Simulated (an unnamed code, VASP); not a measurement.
## One calculation of Lu2SiF3, two programs

```
CELL_PARAMETERS angstrom
3.23651 0.00000 0.00000
0.00000 3.23651 0.00000
0.00000 0.00000 9.79255
ATOMIC_POSITIONS crystal
Lu 0.50000 0.50000 0.27673
Lu 0.50000 0.50000 0.72327
Si 0.50000 0.50000 0.00000
F 0.00000 0.00000 0.73992
F 0.00000 0.00000 0.26008
F 0.00000 0.00000 0.50000
```

Change from the starting cell: species swapped into the Li3Tl2Cd type (P4/mmm, No. 123).

Alike in both runs: functional PBE; k mesh 6 × 6 × 2; occupations gaussian, width 0.1 eV; no spin polarisation.

The unnamed code relaxed the structure, and its values are those at the end. VASP's run is a single point on that final structure, the one shown.

|  | VASP | unnamed code |
| --- | --- | --- |
| version | VASP 6.6.1 | unnamed code |
| potentials or method | VASP PAW PBE potentials, release 64 (Lu, Si, F) | scalar-relativistic, plane waves, PAW |
| plane-wave cutoff (eV) | 520 | 420 |
| valence electrons in the cell | 75 | 75 |

```csv
,VASP,unnamed code,unnamed code less VASP
gap on the k mesh at the Fermi level (eV),none,none,-
pressure (GPa),0.4,0.1,-0.24
rms of the force components (eV/Å),0.012,0.004,-0.0079
```

A gap of «none» marks a metal or a gap that the smearing closes.

Spin-orbit coupling is off throughout.

How long it took:

- unnamed code: 72 s of wall time on 1 thread of an Intel Xeon Platinum 8488C (Sapphire Rapids), started by `dft run input.yaml --threads 1 --pin off --max-ram 2560MiB --backend cpu --events-out ev --progress --plain --runs-dir out`.

Each time is that of a single run on a shared host, so it is rough. The unnamed code's time covers its whole relaxation, of 11 steps. The unnamed code was a development build.
